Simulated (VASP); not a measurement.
Here is a VASP 6.6.1 calculation.

The input INCAR:

```
SYSTEM = TiSeS
PREC     = Accurate       ! precision mode
ENCUT    = 520            ! plane-wave cutoff, eV
EDIFF    = 1E-6           ! SCF threshold, eV
ISMEAR   = 0              ! smearing method
SIGMA    = 0.1            ! smearing width, eV
LREAL    = .FALSE.        ! projectors in reciprocal space
LASPH    = .TRUE.         ! aspherical terms in the spheres
NELM     = 100            ! most SCF steps
ALGO     = Normal         ! electronic algorithm
ISIF     = 2              ! what is computed and relaxed
LWAVE    = .FALSE.        ! write WAVECAR
LCHARG   = .FALSE.        ! write CHGCAR
GGA      = CA             ! functional
NBANDS   = 19             ! bands
```

Contents of KPOINTS:

```
regular mesh
0
G
  15 15 8
  0 0 0
```

File POSCAR:

```
TiSeS
1.0
    3.3725465972      0.0000000000      0.0000000000
   -1.6862732986      2.9207110287      0.0000000000
    0.0000000000      0.0000000000      5.6771930549
Ti Se S
1 1 1
Direct
    0.3333333333      0.6666666667      0.9851325562
    0.6666666667      0.3333333333      0.2682970469
    0.0000000000      0.0000000000      0.7465713869
```

Potentials or basis: VASP PAW LDA potentials, release 64 (Ti_sv, Se, S).

The run is started by

```sh
$ cat potpaw_LDA.64/Ti_sv/POTCAR potpaw_LDA.64/Se/POTCAR potpaw_LDA.64/S/POTCAR > POTCAR
$ mpirun -np 1 vasp_std > vasp.out
```

Predict the band gap on the k mesh.

zero (band 12 reaches 6.53 eV, above the bottom of band 13 at 5.81 eV).

Estimate the pressure.

0.2 GPa.

Forces on the atoms (eV/Å):
```
Ti   0.000  0.000 -0.012
Se   0.000  0.000  0.035
S    0.000  0.000 -0.023
```

Time and hardware: the LDA single point behind this (3 atoms in its input) took 3.6 min of wall time on one MPI rank of AMD EPYC 7R43 (Zen 3). The host was shared, so the time is rough.
